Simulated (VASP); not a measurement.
# Ag (a cell with a defect) in VASP: single point with PBE

Aim: the single point of Ag (a cell with a defect) with PBE.

Everything below comes from runs of VASP 6.6.1. Logs are shortened: lines on timing, memory, paths and dates and some standing lists are left out, and cuts for length are marked.

## (1) The cell of the first run

The cell holds a defect, 15 atoms: a = 7.311 Å, b = 7.311 Å, c = 7.311 Å, α = 109.47°, β = 109.47°, γ = 109.47°.

## (2) Single point, PBE

File INCAR:

```
SYSTEM = Ag
  PREC = Accurate
  ENCUT = 400
  EDIFF = 1E-6
  ISMEAR = -1
  SIGMA = 1.0
  LREAL = .FALSE.
  LASPH = .TRUE.
  NELM = 120
  ALGO = Normal
  ISIF = 2
  LWAVE = .FALSE.
  LCHARG = .TRUE.
  GGA = PE
  LELF = .TRUE.
  LVHAR = .TRUE.
  NBANDS = 96
  GGA_COMPAT = .FALSE.
```

File KPOINTS:

```
regular mesh
0
G
  3 3 3
  0 0 0
```

File POSCAR:

```
Ag
1.0
   -4.2207197400      4.2207197400      4.2207197400
    4.2207197400     -4.2207197400      4.2207197400
    4.2207197400      4.2207197400     -4.2207197400
Ag
15
Direct
    0.2471322581      0.4933987870      0.2458644648
   -0.0009075466      0.2454439204      0.7497269885
   -0.0009097974      0.4973543920      0.4978251648
   -0.0008726000      0.7492880823      0.2459246441
    0.2471547661     -0.0026349771      0.7498051742
    0.2472169593      0.2454254402      0.4940260497
    0.2471899496      0.7492839361     -0.0021638490
    0.4991161768     -0.0026576036      0.4978220847
    0.4952755996      0.2454152523      0.2459377935
    0.4991305109      0.4973753600     -0.0021292577
    0.5029296259      0.7492664036      0.7497521027
    0.7510830368     -0.0026437434      0.2458633986
    0.7509998757      0.2454103953     -0.0022125373
    0.7510568565      0.5012693641      0.7497970003
    0.7510480902      0.7493082211      0.5017126534
```

Potentials or basis: VASP PAW PBE potentials, release 64 (Ag).

Run with:

```
> cat potpaw_PBE.64/Ag/POTCAR > POTCAR
> mpirun -np 1 vasp_std > vasp.out
```

OUTCAR:

```text
SYSTEM = Ag
   PREC = Accurate
   ENCUT = 400
   EDIFF = 1E-6
   ISMEAR = -1
   LREAL = .FALSE.
   LASPH = .TRUE.
   NELM = 120
   ISIF = 2
   GGA = PE

 ion  position               nearest neighbor table
   1  0.247  0.493  0.246-   9 2.96  13 2.96   6 2.96   2 2.96  10 2.98   3 2.98  11 3.01   4 3.01
                             8 3.01   7 3.01  15 3.01
   2  0.999  0.245  0.750-  15 2.96   1 2.96   5 2.96  13 2.96   8 2.98  10 2.98   3 3.01   6 3.01
                             7 3.01  14 3.01  12 3.01
   3  0.999  0.497  0.498-  15 2.98  12 2.98   1 2.98  14 2.98   7 2.98   5 2.98  13 2.98   6 2.98
                             2 3.01   9 3.01   4 3.01  11 3.01
   4  0.999  0.749  0.246-  12 2.96  14 2.96   6 2.96   7 2.96   8 2.98  10 2.98   3 3.01  15 3.01
                            13 3.01   5 3.01   1 3.01
   5  0.247  0.997  0.750-  15 2.96   7 2.96   9 2.96   2 2.96  10 2.98   3 2.98   6 3.01  13 3.01
                            11 3.01   4 3.01   8 3.01
   6  0.247  0.245  0.494-  12 2.96   1 2.96   4 2.96   9 2.96   8 2.98   3 2.98  10 3.01   2 3.01
                             5 3.01  11 3.01  14 3.01
   7  0.247  0.749  0.998-   5 2.96   9 2.96  14 2.96   4 2.96   8 2.98   3 2.98  10 3.01  11 3.01
                             2 3.01  12 3.01   1 3.01
   8  0.499  0.997  0.498-   9 2.98  13 2.98  15 2.98   2 2.98   6 2.98   7 2.98   4 2.98  11 2.98
                            12 3.01  14 3.01   1 3.01   5 3.01
   9  0.495  0.245  0.246-   1 2.96   7 2.96   5 2.96   6 2.96   8 2.98  10 2.98   3 3.01  14 3.01
                            12 3.01  13 3.01  15 3.01
  10  0.499  0.497  0.998-  12 2.98   1 2.98   4 2.98  14 2.98  11 2.98   5 2.98   9 2.98   2 2.98
                            13 3.01  15 3.01   6 3.01   7 3.01
  11  0.503  0.749  0.750-  12 2.96  14 2.96  13 2.96  15 2.96   8 2.98  10 2.98   3 3.01   7 3.01
                             6 3.01   5 3.01   1 3.01
  12  0.751  0.997  0.246-  11 2.96   4 2.96  13 2.96   6 2.96  10 2.98   3 2.98   2 3.01   9 3.01
                             7 3.01   8 3.01  15 3.01
  13  0.751  0.245  0.998-  12 2.96   1 2.96  11 2.96   2 2.96   8 2.98   3 2.98  10 3.01   5 3.01
                            14 3.01   9 3.01   4 3.01
  14  0.751  0.501  0.750-  15 2.96  11 2.96   4 2.96   7 2.96  10 2.98   3 2.98   6 3.01  13 3.01
                             9 3.01   2 3.01   8 3.01
  15  0.751  0.749  0.502-   5 2.96  14 2.96   2 2.96  11 2.96   8 2.98   3 2.98  10 3.01   4 3.01
                             9 3.01  12 3.01   1 3.01

  LATTYP: Found a body centered cubic cell.
 ALAT       =     8.4414394800

  Lattice vectors:

 A1 = (  -4.2207197400,   4.2207197400,   4.2207197400)
 A2 = (   4.2207197400,  -4.2207197400,   4.2207197400)
 A3 = (   4.2207197400,   4.2207197400,  -4.2207197400)

Analysis of symmetry for initial positions (statically):
[... 161 lines left out ...]
  volume/ion in A,a.u.               =      20.05       135.31
  Fermi-wavevector in a.u.,A,eV,Ry     =   1.340179  2.532572 24.437166  1.796081
  Thomas-Fermi vector in A             =   2.468513
   LORBIT       =      0    0 simple, 1 ext, 2 COOP (PROOUT), +10 PAW based schemes
   GGA     = PE    functional components
   LHFCALC =     F    Hartree Fock is set to
   AEXX    =    0.0000 exact exchange contribution
   IVDW    =     0    specifies the selected vdW correction
   LEPSILON=     F    determine dielectric tensor
   LRPA    =     F    only Hartree local field effects (RPA)
 non-spin polarized calculation
  energy-cutoff  :      400.00
  volume of cell :      300.76
 maximum number of plane-waves:      5480
   NGX = 23   NGY = 23   NGZ = 23

 number of electron     165.0000030 magnetization

 Free energy of the ion-electron system (eV)
  ---------------------------------------------------
  ext. energy  EPLUGINS =         0.00000000
  ---------------------------------------------------
  free energy    TOTEN  =       -48.71653911 eV

  energy without entropy =      -26.11515636  energy(sigma->0) =      -37.41584774

 E-fermi :   6.6942     XC(G=0): -11.2493

 val. band max:        6.4254234820   @ k =  -0.3333   0.3333   0.3333
 cond. band min:       7.0728948365   @ k =   0.3333   0.3333   0.0000
 fundamental gap:      0.6474713545
 Fermi energy:         6.6942223115

 k-point     1 :       0.0000    0.0000    0.0000
  band No.  band energies     occupation
      1      -0.4385      1.99840
      2       0.4771      1.99602
      3       0.6150      1.99543
      4       0.6153      1.99543
      5       0.6228      1.99539
      6       0.6228      1.99539
[... 1347 lines left out ...]
     93      10.4960      0.04368
     94      10.4965      0.04366
 [bands above 94 left out]

------------------------ aborting loop because EDIFF is reached ----------------------------------------

  FORCE on cell =-STRESS in cart. coord.  units (eV):
  Direction    XX          YY          ZZ          XY          YZ          ZX
  --------------------------------------------------------------------------------------
  -------------------------------------------------------------------------------------
  Total       -3.1138676     -3.1103476     -3.1138220      0.0001229     -0.0000437      0.0005172
  in kB      -16.5878913    -16.5691400    -16.5876489      0.0006549     -0.0002330      0.0027552
  external PRESSURE =     -16.5815601 kB  Pullay stress =       0.0000000 kB

 VOLUME and BASIS-vectors are now :
 -----------------------------------------------------------------------------
  energy-cutoff  :      400.00
  volume of cell :      300.76
      direct lattice vectors                 reciprocal lattice vectors
    -4.220719740  4.220719740  4.220719740     0.000000000  0.118463208  0.118463208
     4.220719740 -4.220719740  4.220719740     0.118463208  0.000000000  0.118463208
     4.220719740  4.220719740 -4.220719740     0.118463208  0.118463208  0.000000000

 POSITION                                       TOTAL-FORCE (eV/Angst)
 -----------------------------------------------------------------------------------
      2.07715     -0.00170      2.08785         0.001820     -0.000059      0.001843
     -0.01655      6.34533      2.08845         0.000061     -0.000931      0.001135
     -0.01651      4.21887      4.21489        -0.000184      0.000097      0.000252
     -0.01652      2.09248      6.34159        -0.000236      0.001584     -0.001241
      6.33114     -0.00171      2.08805        -0.001669     -0.000013      0.001791
      2.07758      2.09271     -0.00584         0.001272      0.000870      0.000048
      6.33078      2.09239     -0.00575        -0.001147      0.001734     -0.000279
      4.20404     -0.00171      4.21496         0.000021      0.000018     -0.000343
     -0.01656      2.09262      2.08821         0.000039      0.000983      0.001504
      4.20432      4.21914     -0.00576         0.000060     -0.000091     -0.000279
      4.20421      2.12477      2.12068        -0.000220     -0.001596     -0.000953
      2.07717     -0.00173      6.34195         0.001737      0.000008     -0.001631
      2.07743      6.34533     -0.00581         0.001431     -0.000920      0.000031
      2.11040      4.21897      2.12104        -0.001602      0.000108     -0.001609
      2.11025      2.12493      4.21500        -0.001384     -0.001794     -0.000268
 -----------------------------------------------------------------------------------
    total drift:                                0.000721      0.000073      0.000247

  FREE ENERGIE OF THE ION-ELECTRON SYSTEM (eV)
  ---------------------------------------------------
  free  energy   TOTEN  =       -48.7165391072 eV

  energy  without entropy=      -26.1151563633  energy(sigma->0) =      -37.41584774
```

OSZICAR:

```text
N       E                     dE             d eps       ncg     rms          rms(c)
DAV:   1     0.984404774427E+03    0.98440E+03   -0.72566E+04  2696   0.136E+03
DAV:   2    -0.200648713107E+02   -0.10045E+04   -0.96226E+03  2792   0.334E+02
DAV:   3    -0.532698765381E+02   -0.33205E+02   -0.32332E+02  2888   0.604E+01
DAV:   4    -0.536232074366E+02   -0.35333E+00   -0.35223E+00  2848   0.603E+00
DAV:   5    -0.536277405103E+02   -0.45331E-02   -0.45302E-02  2864   0.678E-01    0.185E+01
DAV:   6    -0.488242767078E+02    0.48035E+01   -0.20116E+01  2768   0.198E+01    0.130E+01
DAV:   7    -0.487592848829E+02    0.64992E-01   -0.20129E-01  2744   0.146E+00    0.752E+00
DAV:   8    -0.487162598955E+02    0.43025E-01   -0.15406E-02  2912   0.542E-01    0.215E-01
DAV:   9    -0.487163506875E+02   -0.90792E-04   -0.11468E-03  2808   0.238E-01    0.712E-02
DAV:  10    -0.487164876630E+02   -0.13698E-03   -0.22884E-04  2936   0.964E-02    0.426E-02
DAV:  11    -0.487165310810E+02   -0.43418E-04   -0.36547E-05  2792   0.284E-02    0.152E-02
DAV:  12    -0.487165389961E+02   -0.79151E-05   -0.13068E-05  2920   0.121E-02    0.242E-03
DAV:  13    -0.487165391072E+02   -0.11111E-06   -0.20868E-06  1568   0.482E-03
   1 F= -.48716539E+02 E0= -.37415848E+02  d E =-.226014E+02
```

stdout:

```text
POSCAR found type information on POSCAR Ag
 POSCAR found :  1 types and      15 ions
 scaLAPACK will be used
 LDA part: xc-table for (Slater+PW92), standard interpolation
 POSCAR, INCAR and KPOINTS ok, starting setup
 FFT: planning ... GRIDC
 FFT: planning ... GRID_SOFT
 FFT: planning ... GRID
 WAVECAR not read
 entering main loop
```

It took 6.2 min on 1 thread of Oxide Virtual Turin-like, shared host; peak memory 0.39 GiB.

Results:

```
Free energy            : -48.7165 eV
Pressure               : -1.7 GPa
Band gap on the k mesh : zero (an odd number of electrons rules out a gap without spin polarisation)
```

Forces on the atoms (eV/Å):
```
Ag   0.002  0.000  0.002
Ag   0.000 -0.001  0.001
Ag   0.000  0.000  0.000
Ag   0.000  0.002 -0.001
Ag  -0.002  0.000  0.002
Ag   0.001  0.001  0.000
Ag  -0.001  0.002  0.000
Ag   0.000  0.000  0.000
Ag   0.000  0.001  0.002
Ag   0.000  0.000  0.000
Ag   0.000 -0.002 -0.001
Ag   0.002  0.000 -0.002
Ag   0.001 -0.001  0.000
Ag  -0.002  0.000 -0.002
Ag  -0.001 -0.002  0.000
```

Caveat: so wide a smearing shifts energies and pressures.

The gap in the log of VASP goes by the Fermi energy; the results here count the filled bands.